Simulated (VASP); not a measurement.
# Al2O3 (C2/c) in VASP: single point with PBEsol

Aim: the single point of Al2O3 with PBEsol.

Everything below comes from runs of VASP 6.6.1. Logs are shortened: lines on timing, memory, paths and dates and some standing lists are left out, and cuts for length are marked.

## Step 1: The cell of the first run

The structure is monoclinic, space group C2/c (No. 15). Conventional cell: a = 8.867 Å, b = 5.740 Å, c = 5.146 Å, α = 90.00°, β = 115.17°, γ = 90.00°. Al (site symmetry 1) has 5 O at 1.78 to 2.02 Å within 2.4 Å. O (site symmetry 1) has 3 Al at 1.78 to 1.89 Å and 2 O at 2.49 to 2.51 Å within 2.6 Å. O (site symmetry 2) has 4 Al at 1.88 to 2.02 Å and 4 O at 2.51 to 2.62 Å within 2.7 Å.

## Step 2: Single point, PBEsol

Contents of POSCAR:

```
Al2O3
1.0
    4.4334771800     -2.8698963200      0.0000000000
    4.4334771800      2.8698963200      0.0000000000
   -2.1885524400      0.0000000000      4.6578565700
Al O
4 6
Direct
    0.0727489984      0.2579759999      0.5810429989
    0.9272510010      0.7420239995      0.4189569989
    0.2579760013      0.0727489998      0.0810430000
    0.7420239998      0.9272510013      0.9189570000
    0.1806220003      0.3926859992      0.3549529993
    0.0426420003      0.9573579995      0.2499999995
    0.6073140017      0.8193780006      0.1450469996
    0.8193779992      0.6073140003      0.6450469985
    0.9573579997      0.0426420005      0.7500000005
    0.3926859994      0.1806220006      0.8549530004
```

Contents of INCAR.step1:

```
SYSTEM = Al2O3
PREC     = Accurate       ! precision mode
ENCUT    = 520            ! plane-wave cutoff, eV
EDIFF    = 1E-6           ! SCF threshold, eV
ISMEAR   = 0              ! smearing method
SIGMA    = 0.01           ! smearing width, eV
LREAL    = .FALSE.        ! projectors in reciprocal space
LASPH    = .TRUE.         ! aspherical terms in the spheres
NELM     = 120            ! most SCF steps
ALGO     = Normal         ! electronic algorithm
ISIF     = 2              ! what is computed and relaxed
LWAVE    = .FALSE.        ! write WAVECAR
LCHARG   = .TRUE.         ! write CHGCAR
GGA      = PS             ! functional
NBANDS   = 35             ! bands
GGA_COMPAT= .FALSE.      
NEDOS    = 2001           ! points of the DOS
LORBIT   = 11             ! projections on sites
```

Contents of KPOINTS.step1:

```
regular mesh
0
G
  6 6 6
  0 0 0
```

Contents of INCAR.step2:

```
SYSTEM = Al2O3
PREC     = Accurate       ! precision mode
ENCUT    = 520            ! plane-wave cutoff, eV
EDIFF    = 1E-6           ! SCF threshold, eV
ISMEAR   = -5             ! smearing method
SIGMA    = 0.01           ! smearing width, eV
LREAL    = .FALSE.        ! projectors in reciprocal space
LASPH    = .TRUE.         ! aspherical terms in the spheres
NELM     = 120            ! most SCF steps
ALGO     = Normal         ! electronic algorithm
ISIF     = 2              ! what is computed and relaxed
LWAVE    = .FALSE.        ! write WAVECAR
LCHARG   = .FALSE.        ! write CHGCAR
GGA      = PS             ! functional
LORBIT   = 10             ! projections on sites
NBANDS   = 35             ! bands
NEDOS    = 1001           ! points of the DOS
ICHARG   = 11             ! starting density
GGA_COMPAT= .FALSE.
```

Contents of KPOINTS.step2:

```
regular mesh
0
G
  9 9 9
  0 0 0
```

Potentials or basis: VASP PAW PBE potentials, release 64 (Al, O).

Launch:

```sh
> cat potpaw_PBE.64/Al/POTCAR potpaw_PBE.64/O/POTCAR > POTCAR
> cp INCAR.step1 INCAR
> cp KPOINTS.step1 KPOINTS
> mpirun -np 1 vasp_std > vasp.out
> cp INCAR.step2 INCAR
> cp KPOINTS.step2 KPOINTS
> mpirun -np 1 vasp_std > vasp.out
```

OUTCAR:

```text
SYSTEM = Al2O3
   PREC = Accurate
   ENCUT = 520
   EDIFF = 1E-6
   ISMEAR = -5
   LREAL = .FALSE.
   LASPH = .TRUE.
   NELM = 120
   ISIF = 2
   GGA = PS
   LORBIT = 10
   ICHARG = 11

 ion  position               nearest neighbor table
   1  0.073  0.258  0.581-  10 1.78   8 1.78   6 1.88   5 1.89   9 2.02   2 2.70   3 2.78   3 2.78
                             2 2.89   4 3.36   4 3.36
   2  0.927  0.742  0.419-   7 1.78   5 1.78   9 1.88   8 1.89   6 2.02   1 2.70   4 2.78   4 2.78
                             1 2.89   3 3.36   3 3.36
   3  0.258  0.073  0.081-   5 1.78   7 1.78   9 1.88  10 1.89   6 2.02   4 2.70   1 2.78   1 2.78
                             4 2.89   2 3.36   2 3.36
   4  0.742  0.927  0.919-   8 1.78  10 1.78   6 1.88   7 1.89   9 2.02   3 2.70   2 2.78   2 2.78
                             3 2.89   1 3.36   1 3.36
   5  0.181  0.393  0.355-   3 1.78   2 1.78   1 1.89
   6  0.043  0.957  0.250-   1 1.88   4 1.88   2 2.02   3 2.02
   7  0.607  0.819  0.145-   2 1.78   3 1.78   4 1.89
   8  0.819  0.607  0.645-   4 1.78   1 1.78   2 1.89
   9  0.957  0.043  0.750-   3 1.88   2 1.88   4 2.02   1 2.02
  10  0.393  0.181  0.855-   1 1.78   4 1.78   3 1.89

  LATTYP: Found a base centered monoclinic cell.
 ALAT       =     8.8669543600
 B/A-ratio  =     0.6473240311
 C/A-ratio  =     0.5804017455
 COS(beta)  =    -0.4252592552

  Lattice vectors:

 A1 = (   4.4334771800,  -2.8698963200,   0.0000000000)
 A2 = (   4.4334771800,   2.8698963200,   0.0000000000)
 A3 = (  -2.1885524400,   0.0000000000,   4.6578565700)

Analysis of symmetry for initial positions (statically):
=====================================================================
 Subroutine PRICEL returns:
 Original cell was already a primitive cell.

 Routine SETGRP: Setting up the symmetry group for a
 base centered monoclinic supercell.

 Subroutine GETGRP returns: Found  4 space group operations
 (whereof  2 operations were pure point group operations)
 out of a pool of  4 trial point group operations.

The static configuration has the point symmetry S_2 .
 The point group associated with its full space group is C_2h.

Analysis of symmetry for dynamics (positions and initial velocities):
=====================================================================
 Subroutine PRICEL returns:
 Original cell was already a primitive cell.

 Routine SETGRP: Setting up the symmetry group for a
 base centered monoclinic supercell.

 Subroutine GETGRP returns: Found  4 space group operations
 (whereof  2 operations were pure point group operations)
[... 144 lines left out ...]
  Thomas-Fermi vector in A             =   2.346715
   LORBIT       =     10    0 simple, 1 ext, 2 COOP (PROOUT), +10 PAW based schemes
   GGA     = PS    functional components
   LHFCALC =     F    Hartree Fock is set to
   AEXX    =    0.0000 exact exchange contribution
   IVDW    =     0    specifies the selected vdW correction
   LEPSILON=     F    determine dielectric tensor
   LRPA    =     F    only Hartree local field effects (RPA)
 non-spin polarized calculation
 Fermi weights with tetrahedron method with Bloechl corrections
  energy-cutoff  :      520.00
  volume of cell :      118.53
 maximum number of plane-waves:      3220

 number of electron      47.9999990 magnetization

 Free energy of the ion-electron system (eV)
  ---------------------------------------------------
  ext. energy  EPLUGINS =         0.00000000
  ---------------------------------------------------
  free energy    TOTEN  =       -77.10873974 eV

  energy without entropy =      -77.10873974  energy(sigma->0) =      -77.10873974

 E-fermi :   2.3608     XC(G=0):  -9.7966

 val. band max:        2.3564508327   @ k =  -0.1111  -0.1111   0.1111
 cond. band min:       6.8270981751   @ k =   0.0000   0.0000   0.0000
 fundamental gap:      4.4706473424
 Fermi energy:         2.3607653690

 k-point     1 :       0.0000    0.0000    0.0000
  band No.  band energies     occupation
      1     -16.1097      2.00000
      2     -14.5833      2.00000
      3     -14.4038      2.00000
      4     -14.3029      2.00000
      5     -13.9724      2.00000
      6     -13.5613      2.00000
[... 901 lines left out ...]
     34      13.9753      0.00000
     35      14.1111      0.00000

 [... further k-points ...]

------------------------ aborting loop because EDIFF is reached ----------------------------------------

  FORCE on cell =-STRESS in cart. coord.  units (eV):
  Direction    XX          YY          ZZ          XY          YZ          ZX
  --------------------------------------------------------------------------------------
  -------------------------------------------------------------------------------------
  Total       -2.1059666     -1.6270002     -1.7538388      0.0000000      0.0000000      0.3758088
  in kB      -28.4665778    -21.9923375    -23.7068288      0.0000000      0.0000000      5.0798479
  external PRESSURE =     -24.7219147 kB  Pullay stress =       0.0000000 kB

 VOLUME and BASIS-vectors are now :
 -----------------------------------------------------------------------------
  energy-cutoff  :      520.00
  volume of cell :      118.53
      direct lattice vectors                 reciprocal lattice vectors
     4.433477180 -2.869896320  0.000000000     0.112778296 -0.174222322  0.052990299
     4.433477180  2.869896320  0.000000000     0.112778296  0.174222322  0.052990299
    -2.188552440  0.000000000  4.657856570     0.000000000  0.000000000  0.214691025

 POSITION                                       TOTAL-FORCE (eV/Angst)
 -----------------------------------------------------------------------------------
      0.19462      0.53158      2.70641        -0.013058     -0.049154     -0.023389
      6.48378     -0.53158      1.95144         0.013058      0.049154      0.023389
      1.28889     -0.53158      0.37749        -0.013058      0.049154     -0.023389
      5.38951      0.53158      4.28037         0.013058     -0.049154      0.023389
      1.76491      0.60860      1.65332        -0.098513      0.065026     -0.034586
      3.88634      2.62514      1.16446        -0.000000      0.074827     -0.000000
      6.00776      0.60860      0.67561         0.098513      0.065026      0.034586
      4.91349     -0.60860      3.00454         0.098513     -0.065026      0.034586
      2.79206     -2.62514      3.49339        -0.000000     -0.074827     -0.000000
      0.67064     -0.60860      3.98225        -0.098513     -0.065026     -0.034586
 -----------------------------------------------------------------------------------
    total drift:                               -0.000006     -0.000003      0.000005

  FREE ENERGIE OF THE ION-ELECTRON SYSTEM (eV)
  ---------------------------------------------------
  free  energy   TOTEN  =       -77.1087397413 eV

  energy  without entropy=      -77.1087397413  energy(sigma->0) =      -77.10873974

 total charge

# of ion       s       p       d       tot
------------------------------------------
    1        0.328   0.416   0.000   0.743
    2        0.328   0.416   0.000   0.743
    3        0.328   0.416   0.000   0.743
    4        0.328   0.416   0.000   0.743
    5        1.545   3.611   0.000   5.156
    6        1.544   3.576   0.000   5.119
    7        1.545   3.611   0.000   5.156
    8        1.545   3.611   0.000   5.156
    9        1.544   3.576   0.000   5.119
   10        1.545   3.611   0.000   5.156
--------------------------------------------------
tot         10.578  23.259   0.000  33.837
```

OSZICAR.step1:

```text
N       E                     dE             d eps       ncg     rms          rms(c)
DAV:   1     0.247439597958E+03    0.24744E+03   -0.24127E+04  4760   0.125E+03
DAV:   2    -0.680097988401E+02   -0.31545E+03   -0.30289E+03  6188   0.279E+02
DAV:   3    -0.862926545712E+02   -0.18283E+02   -0.18193E+02  6045   0.699E+01
DAV:   4    -0.864900371548E+02   -0.19738E+00   -0.19720E+00  5896   0.826E+00
DAV:   5    -0.864930516865E+02   -0.30145E-02   -0.30136E-02  5888   0.102E+00    0.179E+01
DAV:   6    -0.772990646142E+02    0.91940E+01   -0.32818E+01  5629   0.297E+01    0.675E+00
DAV:   7    -0.771734305635E+02    0.12563E+00   -0.76986E-01  5568   0.463E+00    0.353E+00
DAV:   8    -0.771016893423E+02    0.71741E-01   -0.13518E-01  5987   0.265E+00    0.730E-01
DAV:   9    -0.771054274760E+02   -0.37381E-02   -0.21141E-02  5928   0.967E-01    0.343E-01
DAV:  10    -0.771082341538E+02   -0.28067E-02   -0.54689E-03  5353   0.414E-01    0.186E-01
DAV:  11    -0.771085623702E+02   -0.32822E-03   -0.14535E-03  5744   0.301E-01    0.641E-02
DAV:  12    -0.771086759645E+02   -0.11359E-03   -0.31545E-04  5389   0.116E-01    0.147E-02
DAV:  13    -0.771086883495E+02   -0.12385E-04   -0.67896E-05  6029   0.528E-02    0.120E-02
DAV:  14    -0.771086892508E+02   -0.90134E-06   -0.12906E-05  5605   0.299E-02    0.423E-03
DAV:  15    -0.771086901159E+02   -0.86511E-06   -0.46122E-06  5586   0.120E-02
   1 F= -.77108690E+02 E0= -.77108690E+02  d E =-.656980E-15
```

It took 12 min on 1 thread of Intel Xeon Platinum 8488C (Sapphire Rapids), shared host; peak memory 0.65 GiB.

Results:

* Valence electrons inside the program's atomic spheres: Al 0.74; O 5.16, 5.12 (each value once)

Caveat: the PAW data sets were made with another functional, which shifts forces and pressure a little.
